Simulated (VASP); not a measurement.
# W (Fm-3m) in VASP: relaxation of cell and atoms with LDA

Aim: the relaxation of cell and atoms of W with LDA.

Everything below comes from runs of VASP 6.6.1. Logs are shortened: lines on timing, memory, paths and dates and some standing lists are left out, and cuts for length are marked.

**1. The cell of the first run**

It takes space group Fm-3m (No. 225, cubic). Conventional cell: a = 4.037 Å, b = 4.037 Å, c = 4.037 Å, α = 90.00°, β = 90.00°, γ = 90.00°. W (site symmetry m-3m) has 12 W at 2.85 Å within 3.8 Å.

This isn't the form of W at room conditions, which is bcc.

**2. Relaxation of cell and atoms, LDA**

INCAR reads:

```
SYSTEM = W
ALGO = Normal
EDIFF = 1E-7
EDIFFG = -0.005
ENCUT = 500
GGA_COMPAT = .False.
IBRION = 2
ISIF = 3
ISMEAR = 0
LASPH = .True.
LCHARG = .False.
LREAL = .False.
LWAVE = .False.
NELM = 120
NELMIN = 4
NSW = 70
PREC = Accurate
SIGMA = 0.1
```

KPOINTS reads:

```
k-points
0
Gamma
  18 18 18
  0 0 0
```

POSCAR reads:

```
W
1.0
    0.0000000000      2.0185031151      2.0185031151
    2.0185031151      0.0000000000      2.0185031151
    2.0185031151      2.0185031151      0.0000000000
W
1
Direct
    0.0000000000      0.0000000000      0.0000000000
```

Potentials or basis: VASP PAW LDA potentials, release 64 (W_sv).

On the command line:

```console
> cat potpaw_LDA.64/W_sv/POTCAR > POTCAR
> mpirun -np 1 vasp_std > vasp.out
```

OUTCAR:

```text
SYSTEM = W
   EDIFF = 1E-7
   EDIFFG = -0.005
   ENCUT = 500
   IBRION = 2
   ISIF = 3
   ISMEAR = 0
   LASPH = .True.
   LREAL = .False.
   NELM = 120
   NELMIN = 4
   NSW = 70
   PREC = Accurate

 ion  position               nearest neighbor table
   1  0.000  0.000  0.000-

  LATTYP: Found a face centered cubic cell.
 ALAT       =     4.0370062302

  Lattice vectors:

 A1 = (   0.0000000000,   2.0185031151,   2.0185031151)
 A2 = (   2.0185031151,   0.0000000000,   2.0185031151)
 A3 = (   2.0185031151,   2.0185031151,   0.0000000000)

Analysis of symmetry for initial positions (statically):
=====================================================================
 Subroutine PRICEL returns:
 Original cell was already a primitive cell.

 Routine SETGRP: Setting up the symmetry group for a
 face centered cubic supercell.

 Subroutine GETGRP returns: Found 48 space group operations
 (whereof 48 operations were pure point group operations)
 out of a pool of 48 trial point group operations.

The static configuration has the point symmetry O_h .

Analysis of symmetry for dynamics (positions and initial velocities):
=====================================================================
 Subroutine PRICEL returns:
 Original cell was already a primitive cell.

 Routine SETGRP: Setting up the symmetry group for a
 face centered cubic supercell.

 Subroutine GETGRP returns: Found 48 space group operations
 (whereof 48 operations were pure point group operations)
 out of a pool of 48 trial point group operations.

The dynamic configuration has the point symmetry O_h .

 Subroutine INISYM returns: Found 48 space group operations
 (whereof 48 operations are pure point group operations),
 and found     1 'primitive' translations

----------------------------------------------------------------------------------------

                                     Primitive cell

  volume of cell :      16.4482

  direct lattice vectors                    reciprocal lattice vectors
     0.000000000  2.018503115  2.018503115    -0.247708312  0.247708312  0.247708312
     2.018503115  0.000000000  2.018503115     0.247708312 -0.247708312  0.247708312
     2.018503115  2.018503115  0.000000000     0.247708312  0.247708312 -0.247708312

  length of vectors
     2.854594481  2.854594481  2.854594481     0.429043382  0.429043382  0.429043382

  position of ions in fractional coordinates (direct lattice)
[... 97 lines left out ...]
     AMIX_MAG =   1.60;   BMIX_MAG =  1.00
  volume/ion in A,a.u.               =      16.45       111.00
  Fermi-wavevector in a.u.,A,eV,Ry     =   1.551475  2.931862 32.750235  2.407074
  Thomas-Fermi vector in A             =   2.655989
   LORBIT       =      0    0 simple, 1 ext, 2 COOP (PROOUT), +10 PAW based schemes
   GGA     = CA    functional components
   LHFCALC =     F    Hartree Fock is set to
   AEXX    =    0.0000 exact exchange contribution
   IVDW    =     0    specifies the selected vdW correction
   LEPSILON=     F    determine dielectric tensor
   LRPA    =     F    only Hartree local field effects (RPA)
 conjugate gradient relaxation of ions
 non-spin polarized calculation
 Gauss-broadening in eV      SIGMA  =   0.10
  energy-cutoff  :      500.00
  volume of cell :       16.45
 maximum number of plane-waves:       444
 NGX is ok and might be reduce to    24

--------------------------------------- Ionic step        1  -------------------------------------------

 number of electron      14.0000002 magnetization

 Free energy of the ion-electron system (eV)
  ---------------------------------------------------
  ext. energy  EPLUGINS =         0.00000000
  ---------------------------------------------------
  free energy    TOTEN  =       -13.58872960 eV

  energy without entropy =      -13.58220997  energy(sigma->0) =      -13.58546978

------------------------ aborting loop because EDIFF is reached ----------------------------------------

  FORCE on cell =-STRESS in cart. coord.  units (eV):
  Direction    XX          YY          ZZ          XY          YZ          ZX
  --------------------------------------------------------------------------------------
  -------------------------------------------------------------------------------------
  Total       -1.2525660     -1.2525660     -1.2525660      0.0000000      0.0000000      0.0000000
  in kB     -122.0093039   -122.0093039   -122.0093039      0.0000000      0.0000000      0.0000000
  external PRESSURE =    -122.0093039 kB  Pullay stress =       0.0000000 kB
[... 197 lines left out ...]
--------------------------------------- Ionic step        7  -------------------------------------------

 number of electron      13.9999999 magnetization

 Free energy of the ion-electron system (eV)
  ---------------------------------------------------
  ext. energy  EPLUGINS =         0.00000000
  ---------------------------------------------------
  free energy    TOTEN  =       -13.61573284 eV

  energy without entropy =      -13.61020725  energy(sigma->0) =      -13.61297005

 E-fermi :  10.8987     XC(G=0): -13.8486

 val. band max:       10.8947539963   @ k =  -0.3333   0.1667   0.0556
 cond. band min:      10.9218399676   @ k =   0.2222   0.1111   0.0000
 fundamental gap:      0.0270859712
 Fermi energy:        10.8986821636

 k-point     1 :       0.0000    0.0000    0.0000
  band No.  band energies     occupation
      1     -62.2329      2.00000
      2     -26.0535      2.00000
      3     -26.0535      2.00000
      4     -26.0535      2.00000
      5       1.8130      2.00000
      6      10.2833      2.00000
      7      10.2833      2.00000
      8      10.2833      2.00000
      9      13.5563      0.00000
     10      13.5563      0.00000
     11      23.8405      0.00000
[... 309 lines left out ...]
 k-point    24 :      -0.2222    0.0556    0.0000
  band No.  band energies     occupation
      1     -62.1686      2.00000
      2     -26.7121      2.00000
      3     -26.1834      2.00000
      4     -26.1237      2.00000
      5       4.1045      2.00000
      6       9.1930      2.00000
      7      10.7113      1.99196
      8      10.8610      1.40584
      9      13.0438      0.00000
     10      14.1402      0.00000
     11      24.5810      0.00000

 [... further k-points ...]

------------------------ aborting loop because EDIFF is reached ----------------------------------------

  FORCE on cell =-STRESS in cart. coord.  units (eV):
  Direction    XX          YY          ZZ          XY          YZ          ZX
  --------------------------------------------------------------------------------------
  -------------------------------------------------------------------------------------
  Total       -0.0004669     -0.0004669     -0.0004669     -0.0000000      0.0000000     -0.0000000
  in kB       -0.0474533     -0.0474533     -0.0474533     -0.0000000      0.0000000     -0.0000000
  external PRESSURE =      -0.0474533 kB  Pullay stress =       0.0000000 kB
[... 16 lines left out ...]
  FREE ENERGIE OF THE ION-ELECTRON SYSTEM (eV)
  ---------------------------------------------------
  free  energy   TOTEN  =       -13.6157328445 eV

  energy  without entropy=      -13.6102072506  energy(sigma->0) =      -13.61297005

 reached required accuracy - stopping structural energy minimisation
```

OSZICAR:

```text
N       E                     dE             d eps       ncg     rms          rms(c)
DAV:   1     0.754087774168E+02    0.75409E+02   -0.77265E+03  4314   0.140E+03
DAV:   2    -0.126475307179E+02   -0.88056E+02   -0.85492E+02  4614   0.331E+02
[... 51 lines left out ...]
   6 F= -.13615707E+02 E0= -.13612936E+02  d E =0.221534E-04
       N       E                     dE             d eps       ncg     rms          rms(c)
DAV:   1    -0.136159574485E+02   -0.25022E-03   -0.53159E-03  4443   0.115E+00    0.193E-01
DAV:   2    -0.136157644545E+02    0.19299E-03   -0.29240E-04  4422   0.234E-01    0.428E-02
DAV:   3    -0.136157326187E+02    0.31836E-04   -0.87582E-05  4512   0.125E-01    0.337E-02
DAV:   4    -0.136157328825E+02   -0.26382E-06   -0.22167E-06  4425   0.201E-02    0.397E-03
DAV:   5    -0.136157328445E+02    0.38067E-07   -0.14459E-07  2993   0.502E-03
   7 F= -.13615733E+02 E0= -.13612970E+02  d E =-.352629E-05
```

CONTCAR:

```text
W
   1.00000000000000
     0.0000000000000000    1.9901864946699790    1.9901864946699790
     1.9901864946699790   -0.0000000000000000    1.9901864946699790
     1.9901864946699790    1.9901864946699790    0.0000000000000000
  W
     1
Direct
     0.0000000000000000    0.0000000000000000    0.0000000000000000

  0.00000000E+00  0.00000000E+00  0.00000000E+00
```

Run time: 78 s. Hardware: 1 thread of Intel Xeon 8481C, shared host; peak memory 0.17 GiB.

Results:

| Item | Value |
| --- | --- |
| Free energy | -13.6157 eV |
| Relaxed volume | 15.77 Å³/atom |
| Relaxed cell | a = 2.815 Å, b = 2.815 Å, c = 2.815 Å, α = 60.00°, β = 60.00°, γ = 60.00° |
| Space group after relaxing (to 0.1 Å) | Fm-3m (No. 225) |
| Energy gained by relaxing | 27.0 meV/atom |
| Ionic steps | 7 |
| Pressure after relaxing | 0.0 GPa |
| Band gap on the k mesh | zero (bands 7 and 8 overlap by 4.07 eV) |

Step by step:
```
step  energy change (eV)  largest force (eV/Å)  pressure (GPa)  volume (Å³)
   1              0.0000                0.0000          -12.20        16.45
   2              0.3266                0.0000           59.93        13.64
   3             -0.0269                0.0000           -0.89        15.81
   4             -0.0270                0.0000           -0.12        15.77
   5             -0.0270                0.0000            0.15        15.76
   6             -0.0270                0.0000           -0.40        15.79
   7             -0.0270                0.0000            0.00        15.77
```

Final structure:
```
W
1.0
     0.00000    1.99019    1.99019
     1.99019    0.00000    1.99019
     1.99019    1.99019    0.00000
W
1
Cartesian
  0.0000 0.0000 0.0000
```

Levels at points of the mesh, in eV from the Fermi level:
```tsv
k point	band 3	band 4	band 5	band 6	band 7	band 8	band 9	band 10	band 11
(0.00, 0.00, 0.00)	-36.95	-36.95	-9.09	-0.62	-0.62	-0.62	2.66	2.66	12.94
(0.50, 0.00, 0.00)	-37.13	-37.13	-5.77	-0.87	-0.87	0.94	5.31	5.31	10.93
(0.50, 0.50, 0.00)	-37.43	-37.43	-5.75	-4.75	3.45	5.26	6.11	6.11	12.18
```

Caveat: spin-orbit coupling is left out, which moves the levels of the heavy elements.

The gap in the log of VASP goes by the Fermi energy; the results here count the filled bands.